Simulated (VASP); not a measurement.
Co:

```xyz
2
Lattice="2.5071 0.0000 0.0000 -1.2535 2.1712 0.0000 0.0000 0.0000 4.0686" Properties=species:S:1:pos:R:3 pbc="T T T"
Co    0.0000    1.4475    1.0171
Co    1.2535    0.7237    3.0514
```

```yaml
Program: VASP 6.6.1
Task: relaxation of cell and atoms
Functional: RPBE
Potentials_or_basis: VASP PAW PBE potentials, release 64 (Co)
Cutoff: 600 eV
k_mesh: 14 × 14 × 8
Occupations: fermi-dirac, width 0.1 eV
Spin: no spin polarisation
```

At the start: pressure -9.1 GPa; volume 11.07 Å³/atom.

Task: How do energy, volume and symmetry change on relaxing?

Result: Over 12 steps the energy falls by 14.8 meV/atom and the volume is 10.59 Å³/atom (-4.4 %); space group P6_3/mmc (No. 194, to 0.1 Å) before and after.

The path:
```
step  energy change (eV)  largest force (eV/Å)  pressure (GPa)  volume (Å³)
   1              0.0000                0.0000           -9.06        22.15
   2              0.0054                0.0000           12.03        20.20
   3             -0.0294                0.0000           -0.01        21.18
   4             -0.0294                0.0000            0.21        21.16
   5             -0.0296                0.0000            0.14        21.16
   6             -0.0296                0.0000            0.13        21.16
   7             -0.0295                0.0000            0.17        21.16
   8             -0.0296                0.0000            0.15        21.16
   9             -0.0296                0.0000            0.11        21.16
  10             -0.0296                0.0000            0.19        21.16
  11             -0.0296                0.0000           -0.26        21.20
  12             -0.0296                0.0000            0.03        21.18
```

Final structure:
```
CELL_PARAMETERS angstrom
2.47628 0.00000 0.00000
-1.23814 2.14452 0.00000
0.00000 0.00000 3.98778
ATOMIC_POSITIONS crystal
Co 0.33333 0.66667 0.25000
Co 0.66667 0.33333 0.75000
```

Caveat: the PAW data sets were made with another functional, which shifts forces and pressure a little; the run has no spin polarisation.

Timing: the RPBE cell relaxation behind this (2 atoms in its input) took 76 s of wall time on one MPI rank of Intel Xeon 6975P-C (Granite Rapids). Command: `mpirun -np 1 vasp_std > vasp.out`. The host was shared with other jobs.
